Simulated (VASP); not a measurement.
Input of a VASP 6.6.1 run:

INCAR

```
PREC = Accurate
ENCUT = 520
EDIFF = 1E-6
ISMEAR = 0
SIGMA = 0.1
LREAL = F
LASPH = T
NELM = 60
ALGO = Normal
ISIF = 2
LWAVE = F
LCHARG = F
LDIPOL = T
IDIPOL = 3
DIPOL = 0.5 0.5 0.318
GGA = PE
IVDW = 12
NBANDS = 67
```

Contents of KPOINTS:

```
regular mesh
0
Gamma
  7 6 1
```

POSCAR

```
Ti9Si
1.0
    4.4945043382      0.0000000000      0.0000000000
   -2.2472521691      4.7862921018      0.0000000000
    0.0000000000      0.0000000000     22.4132660637
Ti Si
9 1
Direct
    0.5255594000      0.0511188000      0.1784657349
    0.8306712800      0.6613425600      0.1953093904
    0.1357831600      0.2715663200      0.2121530459
    0.3562306800      0.7124613600      0.2795276677
    0.6645445056      0.3290253357      0.2959575213
    0.9709277949      0.9415834331      0.3131009545
    0.1918593660      0.3842771862      0.3807438705
    0.5022405383      0.0046866772      0.3942145273
    0.8055868414      0.6113259178      0.4155247181
    0.8055868414      1.1113259178      0.5136808723
```

Potentials or basis: VASP PAW PBE potentials, release 64 (Ti_sv, Si).

The run is started by

```bash
$ cat potpaw_PBE.64/Ti_sv/POTCAR potpaw_PBE.64/Si/POTCAR > POTCAR
$ mpirun -np 1 vasp_std > vasp.out
```

**Question.** Estimate the largest force.

**Answer.** 2.289 eV/Å.

**Question.** Estimate the band gap on the k mesh.

**Answer.** Zero (bands 56 and 57 overlap by 0.11 eV).

Forces in eV/Å, atoms in the order of the input:
```
Ti   0.003 -0.019 -0.081
Ti   0.000 -0.258  0.382
Ti  -0.032  0.087 -0.141
Ti   0.019  0.220 -0.154
Ti   0.058  0.093 -0.096
Ti  -0.017 -0.186 -0.155
Ti  -0.249 -0.258  0.739
Ti   0.335 -0.088  1.155
Ti   0.008  0.316  0.635
Si  -0.126  0.091 -2.283
```

Cost: the PBE+D3(BJ) single point behind this (10 atoms in its input) took 31 min of wall time on one MPI rank of Intel Xeon 6975P-C (Granite Rapids). The host was shared with other jobs.
